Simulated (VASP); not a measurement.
The system is AgPtC2N2.

```
Ag Pt C N
1.0
     3.04088    0.00000    0.00000
    -0.43534    5.65916    0.00000
    -1.35744   -2.71786    5.13489
Ag Pt C N
1 1 2 2
Direct
  0.00000 0.00000 0.00000
  0.50000 0.50000 0.00000
  0.80379 0.80213 0.60369
  0.19621 0.19787 0.39631
  0.69005 0.68806 0.37737
  0.30995 0.31194 0.62263
```

| Property | Result |
| --- | --- |
| Program | VASP 6.6.1 |
| Task | relaxation of cell and atoms |
| Functional | PBE |
| Potentials or basis | VASP PAW PBE potentials, release 64 (Ag, Pt, C, N) |
| Cutoff | 600 eV |
| k mesh | 6 × 4 × 4 |
| Occupations | gaussian, width 0.1 eV |
| Spin | no spin polarisation |

At the start: pressure 0.0 GPa; volume 14.73 Å³/atom.

Problem. How do energy, volume and symmetry change on relaxing?

Solution. Over 41 steps the energy falls by 3.1 meV/atom and the volume is 14.48 Å³/atom (-1.6 %); space group P-1 (No. 2, to 0.1 Å) before, Immm (No. 71, to 0.1 Å).

Step by step:
```csv
step,energy change (eV),largest force (eV/Å),pressure (GPa),volume (Å³)
1,0.0000,0.4729,0.03,88.37
3,-0.0016,0.0768,-0.47,88.37
5,-0.0034,0.1149,0.21,88.01
7,-0.0066,0.3439,0.34,87.73
9,-0.0077,0.2177,-0.33,87.67
11,-0.0079,0.1234,-0.17,87.67
13,-0.0092,0.1213,-0.10,87.54
15,-0.0117,0.1206,0.26,87.01
17,-0.0122,0.1275,0.38,86.99
19,-0.0129,0.0426,-0.12,87.06
21,-0.0134,0.0992,-0.17,87.02
23,-0.0136,0.2404,-0.21,86.98
25,-0.0138,0.2292,-0.15,86.97
27,-0.0146,0.1794,0.11,86.90
29,-0.0152,0.0918,0.44,86.81
31,-0.0169,0.1662,0.34,86.89
33,-0.0173,0.2842,0.26,86.95
35,-0.0181,0.0368,-0.25,87.03
37,-0.0183,0.0177,-0.18,87.00
39,-0.0185,0.0874,-0.04,86.93
41,-0.0185,0.0206,0.09,86.91
```

Final structure:
```
Ag Pt C N
1.0
     3.07070    0.11345    0.01638
    -0.23475    5.51096   -0.07126
    -1.44228   -2.76814    5.15440
Ag Pt C N
1 1 2 2
Cartesian
  0.0000 0.0000 0.0000
  1.4180 2.8122 -0.0274
  1.4064 2.8397 3.0741
  -0.0127 0.0166 2.0254
  1.4087 2.8274 1.9087
  -0.0150 0.0289 3.1908
```

Caveat: the k points lie up to 0.36 Å⁻¹ apart in the final cell, too coarse for converged energies and pressures of a metal; an odd number of electrons without spin polarisation forces a metal; a magnetic or distorted state may lie lower.

Cost: the PBE cell relaxation behind this (6 atoms in its input) took 56 min of wall time on one MPI rank of virtual AMD Turin. Launch command: `mpirun -np 1 vasp_std > vasp.out`. The host was shared with other jobs, which can slow a run.
